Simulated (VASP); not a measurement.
**Fe: electric field gradients with PBE**

Fe:

```
Fe
1.0
     2.36784    0.00000    0.00000
     0.00000    2.36784    0.00000
     0.00000    0.00000    2.36784
Fe
1
Direct
  0.00000 0.00000 0.00000
```

This isn't the form of Fe at room conditions, which is bcc.

* Program: VASP 6.6.1
* Task: electric field gradients
* Functional: PBE
* Potentials or basis: VASP PAW PBE potentials, release 64 (Fe)
* Cutoff: 520 eV
* k mesh: 25 × 25 × 25
* Occupations: fermi-dirac, width 0.03 eV
* Spin: collinear spin, ferromagnetic start
* Starting moments: [3.0] μB
* Dipole correction: no
* Further INCAR settings: ALGO = Normal; EDIFF = 1e-08; NBANDS = 14

* Pressure: 0.0 GPa
* Net moment: 2.40 μB per cell
* Site moments: Fe +2.39 μB
* Largest electric field gradient by atom: under 0.05 V/Å² on every atom
* Valence electrons inside the program's atomic spheres: Fe 7.18

Levels at points of the mesh, in eV from the Fermi level:
Spin up:
| k point | band 3 | band 4 | band 5 | band 6 | band 7 | band 8 |
| --- | --- | --- | --- | --- | --- | --- |
| (0.00, 0.00, 0.00) | -3.92 | -0.58 | -0.58 | -0.58 | 18.69 | 18.69 |
Spin down:
| k point | band 1 | band 2 | band 3 | band 4 | band 5 | band 6 | band 7 |
| --- | --- | --- | --- | --- | --- | --- | --- |
| (0.00, 0.00, 0.00) | -7.52 | -2.40 | -2.40 | 2.46 | 2.46 | 2.46 | 19.31 |

Wall time 110 s on 1 thread of AMD EPYC 7R13 Processor (Zen 3), with other jobs on the host, peak memory 0.2 GiB.
